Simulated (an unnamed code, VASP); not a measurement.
# One calculation of TiAl, two programs

```
Ti Al
1.0
     2.81075    0.00000    0.00000
     0.00000    2.81075    0.00000
     0.00000    0.00000    4.06642
Ti Al
1 1
Cartesian
  1.4054 1.4054 2.0332
  0.0000 0.0000 0.0000
```

Alike in both runs: task relaxation of cell and atoms; functional LDA; k mesh 14 × 14 × 10; occupations gaussian, width 0.1 eV; no spin polarisation.

|  | VASP | unnamed code |
| --- | --- | --- |
| version | VASP 6.6.1 | unnamed code |
| potentials or method | VASP PAW LDA potentials, release 64 (Ti_sv, Al), cutoff 600 eV | scalar-relativistic, plane waves, PAW |
| valence electrons in the cell | 15 | 15 |

```tsv
	VASP	unnamed code	unnamed code less VASP
gap on the k mesh at the Fermi level, each at its own relaxed structure (eV)	none	none	-
relaxed volume (Å³/atom)	15.32	15.30	-0.019
relaxed cell length with the largest relative difference (Å)	4.007	4.003	-0.0036
```

LDA's correlation is that of Perdew and Zunger in VASP and of Perdew and Wang (1992) in the unnamed code. A gap of «none» marks a metal or a gap that the smearing closes.

Cost of the runs:

|  | VASP | unnamed code |
| --- | --- | --- |
| wall time | not given | 17 s |
| run on | 1 core | 2 threads |
| processor | Intel Xeon Platinum 8488C (Sapphire Rapids) | Intel Xeon Platinum 8488C (Sapphire Rapids) |
| launch command | `mpirun -np 1 vasp_std > vasp.out` | `dft run input.yaml --threads 2 --pin off --max-ram 5120MiB --backend cpu --events-out ev --progress --plain --runs-dir out` |

Each time is that of a single run on a host shared with other jobs, which can slow it. The unnamed code's time covers its whole relaxation, of 5 steps. The unnamed code was a development build.
